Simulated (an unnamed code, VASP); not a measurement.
# SiC20: VASP beside the unnamed code

The input INCAR:

```
SYSTEM = SiC20
PREC = Accurate
ENCUT = 520
EDIFF = 1E-6
ISMEAR = 0
SIGMA = 0.1
LREAL = Auto
LASPH = .TRUE.
NELM = 80
ALGO = Normal
ISIF = 2
LWAVE = .FALSE.
LCHARG = .FALSE.
LDIPOL = .TRUE.
IDIPOL = 3
DIPOL = 0.5 0.5 0.306
GGA = PE
IVDW = 12
NBANDS = 58
```

File KPOINTS:

```
Automatic mesh
0
G
  6 4 1
  0 0 0
```

The input POSCAR:

```
SiC20
1.0
    4.9300510483      0.0000000000      0.0000000000
   -1.2325127621      7.0736882673      0.0000000000
    0.0000000000      0.0000000000     22.1293523549
C Si
20 1
Direct
    0.3858166895      0.5432667578      0.1807554029
    0.8858166895      0.5432667578      0.1807554029
    0.2722014076      0.0888056305      0.2267404590
    0.7722014076      0.0888056305      0.2267404590
    0.4009962183      0.6039848731      0.2420688497
    0.9009962183      0.6039848731      0.2420688497
    0.0297911243      0.1191644973      0.2573972018
    0.5297911243      0.1191644973      0.2573972018
    0.1585861258      0.6343445031      0.2727255152
    0.6585861258      0.6343445031      0.2727255152
    0.0461074868      0.1844301691      0.3199090572
    0.5461074868      0.1844301691      0.3199090572
    0.1537589873      0.6150359018      0.3368154657
    0.6537589873      0.6150359018      0.3368154657
    0.3084764848      0.2339064522      0.3480645378
    0.8084764848      0.2339064522      0.3480645378
    0.3880568074      0.5522270554      0.3629961795
    0.8880568074      0.5522270554      0.3629961795
    0.3445502047      0.3782016492      0.3944694004
    0.8445502047      0.3782016492      0.3944694004
    0.3445502047      0.6282016492      0.5345548376
```

Input for the unnamed code:

```yaml
crystal:
  lattice:
    - [4.9300510483, 0.0, 0.0]
    - [-1.2325127621, 7.0736882673, 0.0]
    - [0.0, 0.0, 22.1293523549]
  atoms:
    - { symbol: C, position: [0.3858166895, 0.5432667578, 0.1807554029] }
    - { symbol: C, position: [0.8858166895, 0.5432667578, 0.1807554029] }
    - { symbol: C, position: [0.2722014076, 0.0888056305, 0.226740459] }
    - { symbol: C, position: [0.7722014076, 0.0888056305, 0.226740459] }
    - { symbol: C, position: [0.4009962183, 0.6039848731, 0.2420688497] }
    - { symbol: C, position: [0.9009962183, 0.6039848731, 0.2420688497] }
    - { symbol: C, position: [0.0297911243, 0.1191644973, 0.2573972018] }
    - { symbol: C, position: [0.5297911243, 0.1191644973, 0.2573972018] }
    - { symbol: C, position: [0.1585861258, 0.6343445031, 0.2727255152] }
    - { symbol: C, position: [0.6585861258, 0.6343445031, 0.2727255152] }
    - { symbol: C, position: [0.0461074868, 0.1844301691, 0.3199090572] }
    - { symbol: C, position: [0.5461074868, 0.1844301691, 0.3199090572] }
    - { symbol: C, position: [0.1537589873, 0.6150359018, 0.3368154657] }
    - { symbol: C, position: [0.6537589873, 0.6150359018, 0.3368154657] }
    - { symbol: C, position: [0.3084764848, 0.2339064522, 0.3480645378] }
    - { symbol: C, position: [0.8084764848, 0.2339064522, 0.3480645378] }
    - { symbol: C, position: [0.3880568074, 0.5522270554, 0.3629961795] }
    - { symbol: C, position: [0.8880568074, 0.5522270554, 0.3629961795] }
    - { symbol: C, position: [0.3445502047, 0.3782016492, 0.3944694004] }
    - { symbol: C, position: [0.8445502047, 0.3782016492, 0.3944694004] }
    - { symbol: Si, position: [0.3445502047, 0.6282016492, 0.5345548376] }
basis:
  ecutwfc: 420
kpoints:
  mp_grid: { grid: [6, 4, 1] }
hamiltonian:
  xc: pbe
  pseudopotentials: { kind: paw, paw: { folder: soft_1 } }
  dispersion: d3bj
scf:
  occupations: { method: gaussian, width: 0.1 }
output:
  forces: true
  eigenvalues: true
efield:
  axis: 3
  dipole_correction: true
  ramp_width: 0.04
```

Alike in both runs: task single point; functional PBE; dispersion D3(BJ); k mesh 6 × 4 × 1; occupations gaussian, width 0.1 eV; no spin polarisation.

```csv
,VASP,unnamed code
version,VASP 6.6.1,unnamed code
potentials or method,"VASP PAW PBE potentials, release 64 (C, Si)","scalar-relativistic, plane waves, PAW"
plane-wave cutoff (eV),520,420
valence electrons in the cell,84,84
```

```tsv
	VASP	unnamed code	unnamed code less VASP
gap on the k mesh at the Fermi level (eV)	none	none	-
rms of the force components (eV/Å)	0.737	0.747	+0.0094
```

Atom by atom the forces differ by 0.020 eV/Å (rms over components). A gap of «none» marks a metal or a gap that the smearing closes. The unnamed code's warnings: vacuum below fermi.

Cost of the runs:

- unnamed code: 132 s of wall time on 4 threads of an Intel Xeon Platinum 8488C (Sapphire Rapids), started by `dft run input.yaml --threads 4 --pin off --max-ram 12288MiB --backend cpu --events-out ev --progress --plain --runs-dir out`.

Each run was timed once on a shared host, so it is rough. A time includes anything else that the run computed. The unnamed code was a development build. These times show the scale of the cost.
